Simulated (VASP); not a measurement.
Input of a VASP 6.6.1 run:

File INCAR:

```
PREC = Accurate
ENCUT = 520
EDIFF = 1E-7
ISMEAR = -1
SIGMA = 0.112
LREAL = Auto
LASPH = True
NELM = 80
ALGO = Normal
ISIF = 2
LWAVE = False
LCHARG = False
GGA = PS
NBANDS = 86
```

The input KPOINTS:

```
Automatic mesh
0
Gamma
  6 6 2
```

File POSCAR:

```
C
1.0
    5.0063907419      0.0000000000      0.0000000000
   -2.5031953710      4.3356615638      0.0000000000
    0.0000000000      0.0000000000      8.3377385494
C
32
Direct
    0.1803070726      0.3561770164      0.0028636062
    0.3567971803      0.1863646385      0.2426878689
    0.1716125307      0.3462899440      0.1880490724
    0.3254464190      0.1651588782      0.4183055129
    0.1600332699      0.3199818481      0.4939390910
    0.3539203519      0.1861215383      0.7381213699
    0.1665325385      0.3546363058      0.6875773288
    0.3707611367      0.2039649514      0.9307915994
    0.1975442201      0.8777359450     -0.0027333551
    0.3369209624      0.6728244253      0.2570337253
    0.1885329012      0.8672125222      0.1831712509
    0.3237258186      0.6420249734      0.4335309843
    0.1726275397      0.8369813803      0.4851904358
    0.3564458016      0.6978955704      0.7503069283
    0.1936569679      0.8588248749      0.6833355311
    0.3540232974      0.6840017276      0.9383061071
    0.7039063313      0.3773896961     -0.0024378313
    0.8490725124      0.1900461989      0.2428704124
    0.6813524958      0.3651140608      0.1850183945
    0.8279488428      0.1696345504      0.4305545177
    0.6745213406      0.3438866199      0.4983886189
    0.8404319654      0.1727934685      0.7562996804
    0.6894681049      0.3563024875      0.6918455125
    0.8517322801      0.1778097734      0.9470239386
    0.6547444729      0.8461915087      0.0106720785
    0.8518225648      0.6915551308      0.2550849955
    0.6772555969      0.8492761591      0.1952068886
    0.8295366531      0.6596063733      0.4342389700
    0.6581801604      0.8246623837      0.4941183962
    0.8678353917      0.7177026975      0.7468974906
    0.7018097156      0.8690934347      0.6817219041
    0.8675234954      0.7119642423      0.9385192344
```

Potentials or basis: VASP PAW PBE potentials, release 64 (C).

Command:

```sh
$ cat potpaw_PBE.64/C/POTCAR > POTCAR
$ mpirun -np 1 vasp_std > vasp.out
```

Problem. Predict the band gap on the k mesh.

Solution. 2.55 eV (least direct gap 3.61 eV).

Problem. Estimate the largest force.

Solution. 5.880 eV/Å.

Problem. Predict the pressure.

Solution. 1.7 GPa.

Forces on the atoms (eV/Å):
```
C    1.602 -0.694 -0.983
C   -2.405  0.734 -0.015
C    1.750  1.225 -1.470
C    2.343  0.281  5.059
C   -1.396  0.805  0.714
C   -1.056  2.215  2.789
C    3.457 -0.735 -0.757
C   -1.265 -0.370  0.809
C    0.361 -1.663  0.358
C    0.600  1.045 -2.935
C    0.594 -2.471  0.715
C   -0.936  3.679  1.125
C    0.015 -0.932  2.898
C    0.726 -1.841 -0.783
C   -0.690  0.326 -1.189
C   -3.446  0.593 -0.536
C   -0.610 -1.336 -0.067
C   -1.708 -1.319  2.186
C    2.056 -0.143 -0.928
C    0.645 -0.471  0.594
C   -0.090 -1.856 -0.269
C    0.218  3.685 -0.832
C   -1.084  0.582 -2.001
C   -2.224  1.263 -1.883
C    5.575  1.596 -0.973
C   -0.623 -0.481 -2.527
C   -1.067 -0.281 -1.177
C    0.639  2.762  0.718
C    0.886  1.956  0.684
C    0.813 -3.801  0.948
C   -2.639 -3.380  0.314
C   -1.041 -0.970 -0.587
```

Caveat: the atoms stand as in a frame of molecular dynamics; the PAW data sets were made with another functional, which shifts forces and pressure a little. A k mesh can miss the band edges.

The PBEsol single point behind this (32 atoms in its input) took 11 min of wall time on one MPI rank of Intel Xeon 6975P-C (Granite Rapids). The host was shared with other jobs.
